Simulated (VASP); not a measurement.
# BeTe2 (I4/mmm) in VASP: single point with PBE

Aim: the single point of BeTe2 with PBE.

Program: VASP 6.6.1. These are calculated values, not measurements. Logs are shortened: lines on timing, memory, paths and dates and some standing lists are left out, and cuts for length are marked.

## (1) The cell of the first run

Symmetry: I4/mmm, No. 139, tetragonal system. Conventional cell: a = 5.087 Å, b = 5.087 Å, c = 12.549 Å, α = 90.00°, β = 90.00°, γ = 90.00°. Be (site symmetry 4mm) has 4 Te at 2.55 Å within 3.4 Å. Te (site symmetry -4m2) has 4 Be at 2.55 Å and 2 Te at 3.14 Å within 3.4 Å. Within 4.2 Å of Te (site symmetry mmm) lie 6 Te at 3.14 to 3.60 Å and 8 Be at 3.93 to 4.15 Å.

The cell was generated, and may not be a known phase.

## (2) Single point, PBE

INCAR reads:

```
SYSTEM = BeTe2
ALGO = Normal
EDIFF = 1E-6
ENCUT = 600
GGA = PE
GGA_COMPAT = .FALSE.
ISIF = 2
ISMEAR = 0
LASPH = .TRUE.
LCHARG = .TRUE.
LELF = .TRUE.
LREAL = .FALSE.
LVHAR = .TRUE.
LWAVE = .FALSE.
NBANDS = 23
NELM = 120
PREC = Accurate
SIGMA = 0.2
```

KPOINTS reads:

```
k-points
0
G
  4 4 4
  0 0 0
```

POSCAR reads:

```
BeTe2
1.0
   -2.5432511016      2.5432511016      6.2747207633
    2.5432511016     -2.5432511016      6.2747207633
    2.5432511016      2.5432511016     -6.2747207633
Be Te
2 4
Direct
    0.2385448578      0.2385448578      0.0000000000
    0.7614551422      0.7614551422      0.0000000000
    0.7500000000      0.2500000000      0.5000000000
    0.2500000000      0.7500000000      0.5000000000
    0.5000000000      0.0000000000      0.5000000000
    0.0000000000      0.5000000000      0.5000000000
```

Potentials or basis: VASP PAW PBE potentials, release 64 (Be, Te).

Run with:

```bash
cat potpaw_PBE.64/Be/POTCAR potpaw_PBE.64/Te/POTCAR > POTCAR
mpirun -np 1 vasp_std > vasp.out
```

OUTCAR:

```text
SYSTEM = BeTe2
   EDIFF = 1E-6
   ENCUT = 600
   GGA = PE
   ISIF = 2
   ISMEAR = 0
   LASPH = .TRUE.
   LREAL = .FALSE.
   NELM = 120
   PREC = Accurate

 ion  position               nearest neighbor table
   1  0.239  0.239  0.000-   3 2.55   4 2.55   3 2.55   4 2.55
   2  0.761  0.761  0.000-   3 2.55   4 2.55   3 2.55   4 2.55
   3  0.750  0.250  0.500-   2 2.55   1 2.55   2 2.55   1 2.55   5 3.14   6 3.14   4 3.60   4 3.60
                             4 3.60   4 3.60
   4  0.250  0.750  0.500-   2 2.55   1 2.55   2 2.55   1 2.55   5 3.14   6 3.14   3 3.60   3 3.60
                             3 3.60   3 3.60
   5  0.500  0.000  0.500-   3 3.14   4 3.14   6 3.60   6 3.60   6 3.60   6 3.60
   6  0.000  0.500  0.500-   3 3.14   4 3.14   5 3.60   5 3.60   5 3.60   5 3.60

  LATTYP: Found a body centered tetragonal cell.
 ALAT       =     5.0865022032
 C/A-ratio  =     2.4672045790

  Lattice vectors:

 A1 = (  -2.5432511016,   2.5432511016,   6.2747207633)
 A2 = (   2.5432511016,  -2.5432511016,   6.2747207633)
 A3 = (   2.5432511016,   2.5432511016,  -6.2747207633)

Analysis of symmetry for initial positions (statically):
=====================================================================
 Subroutine PRICEL returns:
 Original cell was already a primitive cell.

 Routine SETGRP: Setting up the symmetry group for a
 body centered tetragonal supercell.

 Subroutine GETGRP returns: Found 16 space group operations
 (whereof 16 operations were pure point group operations)
 out of a pool of 16 trial point group operations.

The static configuration has the point symmetry D_4h.

Analysis of symmetry for dynamics (positions and initial velocities):
=====================================================================
 Subroutine PRICEL returns:
 Original cell was already a primitive cell.

 Routine SETGRP: Setting up the symmetry group for a
 body centered tetragonal supercell.

 Subroutine GETGRP returns: Found 16 space group operations
 (whereof 16 operations were pure point group operations)
 out of a pool of 16 trial point group operations.

The dynamic configuration has the point symmetry D_4h.

 Subroutine INISYM returns: Found 16 space group operations
 (whereof 16 operations are pure point group operations),
 and found     1 'primitive' translations

[... 88 lines left out ...]
   ENCUT  =  600.0 eV  44.10 Ry    6.64 a.u.  14.45 14.45 14.45*2*pi/ulx,y,z
   NELM   =    120;   NELMIN=  2; NELMDL= -5     # of ELM steps
   EDIFF  = 0.1E-05   stopping-criterion for ELM
   LREAL  =      F    real-space projection
   EDIFFG = 0.1E-04   stopping-criterion for IOM
   NSW    =      0    number of steps for IOM
   IBRION =     -1    ionic relax: 0-MD 1-quasi-New 2-CG
   NFREE  =      0    steps in history (QN), initial steepest desc. (CG)
   ISIF   =      2    stress and relaxation
   ISYM   =      2    0-nonsym 1-usesym 2-fastsym
   POTIM  = 0.5000    time-step for ionic-motion
   TEBEG  =    0.0;   TEEND  =   0.0 temperature during run
   PSTRESS=    0.0 pullay stress
   NELECT =      28.0000    total number of electrons
   NUPDOWN=      -1.0000    fix difference up-down
   EMIN   =  10.00;   EMAX   =-10.00  energy-range for DOS
   EFERMI =   0.00;   METHOD = LEGACY
   ISMEAR =     0;   SIGMA  =   0.20  broadening in eV -4-tet -1-fermi 0-gaus
   EFERMI_NEDOS =   21; number of points for ismear=-14 and -15
   IALGO  =     38    algorithm
   IMIX   =      4    mixing-type and parameters
     AMIX     =   0.40;   BMIX     =  1.00
     AMIX_MAG =   1.60;   BMIX_MAG =  1.00
  volume/ion in A,a.u.               =      27.06       182.59
  Fermi-wavevector in a.u.,A,eV,Ry     =   0.911276  1.722062 11.298601  0.830424
  Thomas-Fermi vector in A             =   2.035536
   LORBIT       =      0    0 simple, 1 ext, 2 COOP (PROOUT), +10 PAW based schemes
   GGA     = PE    functional components
   LHFCALC =     F    Hartree Fock is set to
   AEXX    =    0.0000 exact exchange contribution
   IVDW    =     0    specifies the selected vdW correction
   LEPSILON=     F    determine dielectric tensor
   LRPA    =     F    only Hartree local field effects (RPA)
 non-spin polarized calculation
 Gauss-broadening in eV      SIGMA  =   0.20
  energy-cutoff  :      600.00
  volume of cell :      162.34
 maximum number of plane-waves:      5454
 NGX is ok and might be reduce to    60

 number of electron      28.0000000 magnetization

 Free energy of the ion-electron system (eV)
  ---------------------------------------------------
  ext. energy  EPLUGINS =         0.00000000
  ---------------------------------------------------
  free energy    TOTEN  =       -17.57839366 eV

  energy without entropy =      -17.50211761  energy(sigma->0) =      -17.54025564

 E-fermi :   5.6279     XC(G=0):  -9.0252

 val. band max:        5.6127031982   @ k =   0.2500   0.2500   0.0000
 cond. band min:       5.6369595159   @ k =   0.5000   0.5000   0.2500
 fundamental gap:      0.0242563177
 Fermi energy:         5.6279285239

 k-point     1 :       0.0000    0.0000    0.0000
  band No.  band energies     occupation
      1      -7.7505      2.00000
      2      -5.3784      2.00000
      3      -5.1803      2.00000
      4      -4.4778      2.00000
      5      -0.2780      2.00000
      6       0.0554      2.00000
[... 327 lines left out ...]
     22       9.1361      0.00000
     23       9.8649      0.00000

------------------------ aborting loop because EDIFF is reached ----------------------------------------

  FORCE on cell =-STRESS in cart. coord.  units (eV):
  Direction    XX          YY          ZZ          XY          YZ          ZX
  --------------------------------------------------------------------------------------
  -------------------------------------------------------------------------------------
  Total        0.1815908      0.1815908      0.6934600      0.0000000      0.0000000      0.0000000
  in kB        1.7921380      1.7921380      6.8438286      0.0000000      0.0000000      0.0000000
  external PRESSURE =       3.4760349 kB  Pullay stress =       0.0000000 kB

 VOLUME and BASIS-vectors are now :
 -----------------------------------------------------------------------------
  energy-cutoff  :      600.00
  volume of cell :      162.34
      direct lattice vectors                 reciprocal lattice vectors
    -2.543251102  2.543251102  6.274720763     0.000000000  0.196598755  0.079684821
     2.543251102 -2.543251102  6.274720763     0.196598755  0.000000000  0.079684821
     2.543251102  2.543251102 -6.274720763     0.196598755  0.196598755  0.000000000

 POSITION                                       TOTAL-FORCE (eV/Angst)
 -----------------------------------------------------------------------------------
      0.00000      0.00000      2.99360         0.000000      0.000000     -0.000675
      0.00000      0.00000      9.55584         0.000000      0.000000      0.000675
      0.00000      2.54325      3.13736        -0.000000     -0.000000      0.000000
      2.54325      0.00000      3.13736        -0.000000     -0.000000      0.000000
      0.00000      2.54325      0.00000        -0.000000     -0.000000      0.000000
      2.54325      0.00000      0.00000        -0.000000     -0.000000      0.000000
 -----------------------------------------------------------------------------------
    total drift:                               -0.000000     -0.000000      0.000000

  FREE ENERGIE OF THE ION-ELECTRON SYSTEM (eV)
  ---------------------------------------------------
  free  energy   TOTEN  =       -17.5783936647 eV

  energy  without entropy=      -17.5021176095  energy(sigma->0) =      -17.54025564
```

OSZICAR:

```text
N       E                     dE             d eps       ncg     rms          rms(c)
DAV:   1     0.118720401719E+03    0.11872E+03   -0.11084E+04   598   0.110E+03
DAV:   2    -0.750792137216E+01   -0.12623E+03   -0.11984E+03   781   0.159E+02
DAV:   3    -0.174711216999E+02   -0.99632E+01   -0.97399E+01   775   0.488E+01
DAV:   4    -0.177065080913E+02   -0.23539E+00   -0.23514E+00   744   0.843E+00
DAV:   5    -0.177121060484E+02   -0.55980E-02   -0.55961E-02   840   0.133E+00    0.113E+01
DAV:   6    -0.175976565773E+02    0.11445E+00   -0.24537E-01   731   0.195E+00    0.730E+00
DAV:   7    -0.175885051893E+02    0.91514E-02   -0.12445E-01   710   0.160E+00    0.237E+00
DAV:   8    -0.175787272771E+02    0.97779E-02   -0.52556E-02   745   0.100E+00    0.215E-01
DAV:   9    -0.175783069452E+02    0.42033E-03   -0.54044E-03   724   0.339E-01    0.129E-01
DAV:  10    -0.175783597165E+02   -0.52771E-04   -0.67672E-04   724   0.110E-01    0.830E-02
DAV:  11    -0.175783871846E+02   -0.27468E-04   -0.98578E-05   731   0.441E-02    0.438E-02
DAV:  12    -0.175783968173E+02   -0.96327E-05   -0.43634E-05   717   0.290E-02    0.139E-02
DAV:  13    -0.175783939855E+02    0.28318E-05   -0.64130E-06   752   0.105E-02    0.559E-03
DAV:  14    -0.175783936647E+02    0.32082E-06   -0.12425E-06   481   0.485E-03
   1 F= -.17578394E+02 E0= -.17540256E+02  d E =-.762761E-01
```

It took 2.1 min on 1 thread of Intel Xeon 8481C, shared host; peak memory 0.5 GiB.

Results:

* Free energy: -17.5784 eV
* Pressure: 0.3 GPa
* Band gap on the k mesh: zero (bands 14 and 15 overlap by 2.26 eV)

Stress tensor (GPa, compression positive):
```
0.18 0.00 0.00
0.00 0.18 0.00
0.00 0.00 0.68
```

Caveat: spin-orbit coupling is left out, which moves the levels of the heavy elements.

The gap in the log of VASP goes by the Fermi energy; the results here count the filled bands.